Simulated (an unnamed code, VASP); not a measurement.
One calculation of LiOs2, two programs

```xyz
6
Lattice="0.0000 3.3936 3.3936 3.3936 0.0000 3.3936 3.3936 3.3936 0.0000" Properties=species:S:1:pos:R:3 pbc="T T T"
Li    0.0000    0.0000    0.0000
Li    1.6968    1.6968    1.6968
Os    4.2420    4.2420    4.2420
Os    4.2420    2.5452    2.5452
Os    2.5452    2.5452    4.2420
Os    2.5452    4.2420    2.5452
```

Alike in both runs: task relaxation of cell and atoms; functional PBE; k mesh 4 × 4 × 4; occupations gaussian, width 0.1 eV; no spin polarisation.

```csv
,VASP,unnamed code
version,VASP 6.6.1,unnamed code
potentials or method,"VASP PAW PBE potentials, release 64 (Li_sv, Os), cutoff 600 eV","scalar-relativistic, plane waves, PAW"
valence electrons in the cell,38,70
```

VASP gave:

- gap on the k mesh at the Fermi level, each at its own relaxed structure (eV): none
- relaxed volume (Å³/atom): 15.91
- relaxed cell length with the largest relative difference (Å): 5.130

Problem. Estimate the unnamed code's values.

Solution. gap on the k mesh at the Fermi level, each at its own relaxed structure (eV): none; relaxed volume (Å³/atom): 15.92; relaxed cell length with the largest relative difference (Å): 5.131.

A gap of «none» marks a metal or a gap that the smearing closes. VASP's potentials hold 38 valence electrons a cell and the unnamed code's 70, so a difference there can come from the potentials and not from the codes.

The k mesh is coarse, so the values compare programs but aren't converged. Neither program's run includes spin-orbit coupling. Noted on VASP's run: the cutoff is short for stress, so the pressure is rough; the volume moved by over 15 %.

How long it took:

|  | VASP | unnamed code |
| --- | --- | --- |
| wall time | not given | 8.6 s |
| run on | 1 core | 1 thread |
| processor | Intel Xeon 8259CL | Arm Neoverse V2 |
| launch command | `mpirun -np 1 vasp_std > vasp.out` | `dft run input.yaml --threads 1 --pin off --max-ram 2560MiB --backend cpu --events-out ev --progress --plain --runs-dir out` |

Each time is that of a single run on a host shared with other jobs, which can slow it. The unnamed code's time covers its whole relaxation, of 5 steps. The unnamed code was a development build. These times show the scale of the cost.
